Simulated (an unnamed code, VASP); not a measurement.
**Two plane-wave programs on BN**

File INCAR:

```
SYSTEM = BN
PREC = Accurate ; ENCUT = 520
EDIFF = 1E-6 ; ISMEAR = 0
SIGMA = 0.02 ; LREAL = .False.
LASPH = .True. ; NELM = 120
ALGO = Normal ; ISIF = 2
LWAVE = .False. ; LCHARG = .False.
LDIPOL = .True. ; IDIPOL = 3
DIPOL = 0.5 0.5 0.500 ; GGA = PE
IVDW = 12 ; NBANDS = 11
GGA_COMPAT = .False. ; NELMDL = -8
```

File KPOINTS:

```
Automatic mesh
0
Gamma
  12 12 1
  0 0 0
```

File POSCAR:

```
BN
1.0
    2.3200000000      0.0000000000      0.0000000000
   -1.1600000000      2.0091789368      0.0000000000
    0.0000000000      0.0000000000     28.0000000000
B N
1 1
Direct
    0.3333333333      0.6666666667      0.5051071429
    0.6666666667      0.3333333333      0.4948928571
```

Input for the unnamed code:

```yaml
crystal:
  lattice:
    - [2.32, 0.0, 0.0]
    - [-1.16, 2.0091789368, 0.0]
    - [0.0, 0.0, 28.0]
  atoms:
    - { symbol: B, position: [0.3333333333, 0.6666666667, 0.5051071429] }
    - { symbol: "N", position: [0.6666666667, 0.3333333333, 0.4948928571] }
  periodic: [true, true, false]
basis:
  ecutwfc: 420
kpoints:
  mp_grid: { grid: [12, 12, 1] }
hamiltonian:
  xc: pbe
  pseudopotentials: { kind: paw, paw: { folder: soft_1 } }
  dispersion: d3bj
scf:
  occupations: { method: gaussian, width: 0.02 }
output:
  forces: true
  stress: true
  eigenvalues: true
```

Alike in both runs: task single point; functional PBE; dispersion D3(BJ); k mesh 12 × 12 × 1; occupations gaussian, width 0.02 eV; no spin polarisation.

```csv
,VASP,unnamed code
version,VASP 6.6.1,unnamed code
potentials or method,"VASP PAW PBE potentials, release 64 (B, N), cutoff 520 eV","scalar-relativistic, plane waves, PAW"
valence electrons in the cell,8,8
```

```csv
,VASP,unnamed code,unnamed code less VASP
gap on the k mesh at the Fermi level (eV),3.14,3.16,+0.014
least direct gap on the mesh (eV),3.40,3.41,+0.008
rms of the force components (eV/Å),2.030,2.024,-0.0058
```

Atom by atom the forces differ by 0.006 eV/Å (rms over components).

Time and hardware:

|  | unnamed code | VASP |
| --- | --- | --- |
| wall time | 3.2 s | not given |
| run on | 1 thread | 1 core |
| processor | Arm Neoverse V2 | AMD EPYC 7R13 (Zen 3) |
| launch command | `dft run input.yaml --threads 1 --pin off --max-ram 3072MiB --backend cpu --events-out ev --progress --plain --runs-dir out` | `mpirun -np 1 vasp_std > vasp.out` |

Each time is that of a single run on a host shared with other jobs, which can slow it. A time includes anything else that the run computed. The unnamed code was a development build.
